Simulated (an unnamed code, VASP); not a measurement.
Bi: VASP beside the unnamed code

```
Bi
1.0
     2.26750    1.30914    3.93800
    -2.26750    1.30914    3.93800
     0.00000   -2.61828    3.93800
Bi
2
Direct
  0.23400 0.23400 0.23400
  0.76600 0.76600 0.76600
```

Alike in both runs: task relaxation of cell and atoms; functional PBE; dispersion D4; k mesh 10 × 10 × 10; occupations fermi-dirac, width 0.1 eV; no spin polarisation.

|  | VASP | unnamed code |
| --- | --- | --- |
| version | VASP 6.6.1 | unnamed code |
| potentials or method | VASP PAW PBE potentials, release 64 (Bi_d), cutoff 500 eV | plane waves, PAW |
| valence electrons in the cell | 30 | 30 |

```csv
,VASP,unnamed code,unnamed code less VASP
relaxed volume (Å³/atom),34.45,34.50,+0.058
relaxed length of the cell vector where the two differ most in proportion (Å),4.688,4.680,-0.0084
```

Spin-orbit coupling is off throughout.
